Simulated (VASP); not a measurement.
Set up this calculation in VASP 6.6.1, as the native input.

```
Task                   : single point
Functional             : PBE
Potentials or basis    : VASP PAW PBE potentials, release 64 (Ru_pv)
Cutoff                 : 500 eV
k mesh                 : 7 × 7 × 4
Occupations            : methfessel-paxton, width 0.1 eV
Spin                   : no spin polarisation
Dipole correction      : no
Further INCAR settings : ALGO = Normal; EDIFF = 1e-06; NBANDS = 126
```

The structure of Ru lies in POSCAR:

```
Ru
1.0
    5.4453429807      0.0000000581      0.0000000000
   -2.7226715406      4.7158053245      0.0000000000
    0.0000000000      0.0000000000      8.5740128134
Ru
16
Direct
    0.1666666666      0.3333333334      0.1250000000
    0.3333333334      0.1666666666      0.3750000000
    0.1666666666      0.3333333334      0.6250000000
    0.3333333334      0.1666666666      0.8750000000
    0.1666666666      0.8333333333      0.1250000000
    0.3333333334      0.6666666666      0.3750000000
    0.1666666666      0.8333333333      0.6250000000
    0.3333333334      0.6666666666      0.8750000000
    0.6666666666      0.3333333334      0.1250000000
    0.8333333333      0.1666666666      0.3750000000
    0.6666666666      0.3333333334      0.6250000000
    0.8333333333      0.1666666666      0.8750000000
    0.6666666666      0.8333333333      0.1250000000
    0.8333333333      0.6666666666      0.3750000000
    0.6666666666      0.8333333333      0.6250000000
    0.8333333333      0.6666666666      0.8750000000
```

These files were run (other wordings do the same):

INCAR

```
SYSTEM = Ru
ALGO = Normal
EDIFF = 1E-6
ENCUT = 500
GGA = PE
GGA_COMPAT = .False.
ISIF = 2
ISMEAR = 1
LASPH = .True.
LCHARG = .True.
LELF = .True.
LREAL = .False.
LVHAR = .True.
LWAVE = .False.
NBANDS = 126
NELM = 120
PREC = Accurate
SIGMA = 0.1
```

KPOINTS

```
k-points
0
Gamma
  7 7 4
  0 0 0
```

Potentials or basis: VASP PAW PBE potentials, release 64 (Ru_pv).

Command:

```bash
$ cat potpaw_PBE.64/Ru_pv/POTCAR > POTCAR
$ mpirun -np 1 vasp_std > vasp.out
```

It gave:

```yaml
Pressure: 0.1 GPa
Band_gap_on_the_k_mesh: zero (bands 112 and 113 overlap by 1.26 eV)
```

It took 23 min on 1 thread of Intel Xeon 8259CL (shared host), peak memory 0.57 GiB.
